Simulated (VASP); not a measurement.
A run of VASP 6.6.1 is set up as follows.

Contents of INCAR:

```
PREC = Accurate
ENCUT = 500
EDIFF = 1E-8
ISMEAR = 0
SIGMA = 0.01
LREAL = F
LASPH = T
NELM = 120
ALGO = Normal
ISIF = 2
LWAVE = F
LCHARG = T
GGA = PE
IVDW = 12
NBANDS = 20
IBRION = 6
NFREE = 2
POTIM = 0.015
NSW = 1
GGA_COMPAT = F
```

File KPOINTS:

```
Automatic mesh
0
Gamma
  12 12 2
```

The input POSCAR:

```
WS2
1.0
    3.1597166929      0.0000000000      0.0000000000
   -1.5798583464      2.7363949248      0.0000000000
    0.0000000000      0.0000000000     16.9394672040
W S
1 2
Direct
    0.3333333333      0.6666666667      0.0000000000
    0.6666666667      0.3333333333      0.9069626206
    0.6666666667      0.3333333333      0.0930373794
```

Potentials or basis: VASP PAW PBE potentials, release 64 (W_sv, S).

The run is started by

```console
$ cat potpaw_PBE.64/W_sv/POTCAR potpaw_PBE.64/S/POTCAR > POTCAR
$ mpirun -np 1 vasp_std > vasp.out
```

(1) Predict the highest phonon frequency at Γ, LO-TO splitting left out.

(2) What does it give for the dispersion energy per atom?

Results:

(1) 433 cm⁻¹.

(2) -0.310 eV.

Caveat: there is no dipole correction, which matters where the two faces differ.

Run time: the PBE+D3(BJ) phonon run behind this took 31 min of wall time on one MPI rank of virtual AMD Turin. The host was shared with other jobs.
